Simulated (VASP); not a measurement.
Set up this calculation in VASP 6.6.1, as the native input.

- Task: relaxation of cell and atoms
- Functional: PBE
- Potentials or basis: VASP PAW PBE potentials, release 64 (Li_sv, Re, Bi_d)
- Cutoff: 600 eV
- k mesh: 6 × 6 × 6
- Occupations: gaussian, width 0.1 eV
- Spin: no spin polarisation
- Dipole correction: no
- Further INCAR settings: ALGO = Fast; EDIFF = 1e-06; IBRION = 2; EDIFFG = -0.01; NSW = 100; ISIF = 3

The structure of Li3ReBi lies in POSCAR:

```
Li3ReBi
1.0
    4.1184441149      2.3777848184      3.4818293760
   -4.1184441149      2.3777848184      3.4818293760
    0.0000000000     -4.7555696367      3.4818293760
Li Re Bi
6 2 2
Direct
    0.0783938442      0.4216061558      0.7500000000
    0.4216061558      0.7500000000      0.0783938442
    0.9216061558      0.5783938442      0.2500000000
    0.2500000000      0.9216061558      0.5783938442
    0.5783938442      0.2500000000      0.9216061558
    0.7500000000      0.0783938442      0.4216061558
    0.7500000000      0.7500000000      0.7500000000
    0.2500000000      0.2500000000      0.2500000000
    0.5000000000      0.5000000000      0.5000000000
    0.0000000000      0.0000000000      0.0000000000
```

The input as run:

INCAR

```
PREC = Accurate
ENCUT = 600
EDIFF = 1E-6
ISMEAR = 0
SIGMA = 0.1
LREAL = F
LASPH = T
NELM = 60
ALGO = Fast
ISIF = 3
LWAVE = F
LCHARG = F
GGA = PE
IBRION = 2
NSW = 100
EDIFFG = -0.01
```

KPOINTS

```
Automatic mesh
0
Gamma
  6 6 6
```

Potentials or basis: VASP PAW PBE potentials, release 64 (Li_sv, Re, Bi_d).

The run is started by

```sh
$ cat potpaw_PBE.64/Li_sv/POTCAR potpaw_PBE.64/Re/POTCAR potpaw_PBE.64/Bi_d/POTCAR > POTCAR
$ mpirun -np 1 vasp_std > vasp.out
```

It gave:

- Relaxed volume: 20.51 Å³/atom
- Relaxed cell: a = 5.898 Å, b = 5.898 Å, c = 5.898 Å, α = 88.74°, β = 88.74°, γ = 88.74°
- Space group after relaxing (to 0.1 Å): R-3c (No. 167)
- Energy gained by relaxing: 0.1 meV/atom
- Ionic steps: 4
- Pressure after relaxing: 0.0 GPa
- Largest force after relaxing: 0.005 eV/Å
- Band gap on the k mesh: zero (bands 31 and 32 overlap by 0.32 eV)

Caveat: the cutoff is under 1.25 times the usual one of these potentials, so pressure, stress and relaxed cells hold a basis-set (Pulay) error; spin-orbit coupling is left out, which moves the levels of the heavy elements.

Wall time 23 min on 1 thread of Intel(R) Xeon(R) 6975P-C (Granite Rapids) (shared host), peak memory 0.56 GiB.
